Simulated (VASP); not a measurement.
## TaSi4W: single point with PBE

The system is TaSi4W.

```xyz
6
Lattice="4.2045 0.0000 0.0000 -2.1022 3.6412 0.0000 0.0000 0.0000 9.4267" Properties=species:S:1:pos:R:3 pbc="T T T"
Ta    0.0000    2.4274    0.0000
Si    0.0000    2.4274    6.9362
Si    0.0000    2.4274    2.4905
Si    0.0000    2.4274    4.7133
Si    0.0000    0.0000    0.0000
W     0.0000    0.0000    4.7133
```

The cell was generated, and may not be a known phase.

```
Program                : VASP 6.6.1
Task                   : single point
Functional             : PBE
Potentials or basis    : VASP PAW PBE potentials, release 64 (Ta_pv, Si, W_sv)
Cutoff                 : 500 eV
k mesh                 : 5 × 5 × 2
Occupations            : gaussian, width 0.2 eV
Spin                   : no spin polarisation
Dipole correction      : no
Further INCAR settings : ALGO = Normal; EDIFF = 1e-06; NBANDS = 30
```

* Pressure: 0.0 GPa
* Largest force: 0.008 eV/Å
* Band gap on the k mesh: zero (an odd number of electrons rules out a gap without spin polarisation)

Forces on the atoms (eV/Å):
```
Ta   0.000  0.000  0.000
Si   0.000  0.000 -0.008
Si   0.000  0.000  0.008
Si   0.000  0.000  0.000
Si   0.000  0.000  0.000
W    0.000  0.000  0.000
```

Stress tensor (GPa, compression positive):
```
0.00 0.00 0.00
0.00 0.00 0.00
0.00 0.00 0.11
```

Levels at points of the mesh, in eV from the Fermi level:
```tsv
k point	band 16	band 17	band 18	band 19	band 20	band 21	band 22	band 23	band 24	band 25
(0.00, 0.00, 0.00)	-2.01	-1.07	-0.44	-0.44	0.55	0.55	1.66	2.26	2.26	2.47
(0.00, 0.00, 0.50)	-2.02	-0.54	-0.21	-0.21	0.23	0.23	1.23	2.28	2.28	2.96
```

Run time: 39 s on 1 thread of Intel(R) Xeon(R) Processor (Emerald Rapids) (shared host), peak memory 0.27 GiB.

Caveat: spin-orbit coupling is left out, which moves the levels of the heavy elements; an odd number of electrons without spin polarisation forces a metal; a magnetic or distorted state may lie lower.
